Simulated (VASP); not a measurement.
Write the native input for VASP 6.6.1 that does the following.

```
Task                   : relaxation of cell and atoms
Functional             : PBE
Potentials or basis    : VASP PAW PBE potentials, release 64 (Zr_sv, Ta_pv)
Cutoff                 : 600 eV
k mesh                 : 12 × 12 × 12
Occupations            : gaussian, width 0.1 eV
Spin                   : no spin polarisation
Dipole correction      : no
Further INCAR settings : ALGO = Fast; EDIFF = 1e-07; IBRION = 2; EDIFFG = -0.01; NSW = 100; ISIF = 3
```

The structure of ZrTa lies in POSCAR:

```
ZrTa
1.0
    0.0000000000      3.4212865014      3.4212865014
    3.4212865014      0.0000000000      3.4212865014
    3.4212865014      3.4212865014      0.0000000000
Zr Ta
2 2
Direct
    0.0000000000      0.0000000000      0.0000000000
    0.2500000000      0.2500000000      0.2500000000
    0.5000000000      0.5000000000      0.5000000000
    0.7500000000      0.7500000000      0.7500000000
```

The input as run:

INCAR

```
PREC = Accurate
ENCUT = 600
EDIFF = 1E-7
ISMEAR = 0
SIGMA = 0.1
LREAL = False
LASPH = True
NELM = 100
ALGO = Fast
ISIF = 3
LWAVE = False
LCHARG = False
GGA = PE
IBRION = 2
NSW = 100
EDIFFG = -0.01
```

KPOINTS

```
regular mesh
0
Gamma
  12 12 12
```

Potentials or basis: VASP PAW PBE potentials, release 64 (Zr_sv, Ta_pv).

Launch:

```sh
$ cat potpaw_PBE.64/Zr_sv/POTCAR potpaw_PBE.64/Ta_pv/POTCAR > POTCAR
$ mpirun -np 1 vasp_std > vasp.out
```

Results of the run:

| Property | Result |
| --- | --- |
| Relaxed volume | 20.23 Å³/atom |
| Relaxed cell | a = 4.855 Å, b = 4.855 Å, c = 4.855 Å, α = 60.00°, β = 60.00°, γ = 60.00° |
| Space group after relaxing (to 0.1 Å) | Fd-3m (No. 227) |
| Energy gained by relaxing | 0.9 meV/atom |
| Ionic steps | 3 |
| Pressure after relaxing | 0.0 GPa |
| Band gap on the k mesh | zero (bands 23 and 24 overlap by 1.89 eV) |

Caveat: spin-orbit coupling is left out, which moves the levels of the heavy elements.

Wall time 11 min on 1 thread of Intel(R) Xeon(R) 6975P-C (Granite Rapids), on a shared host, peak memory 0.37 GiB.
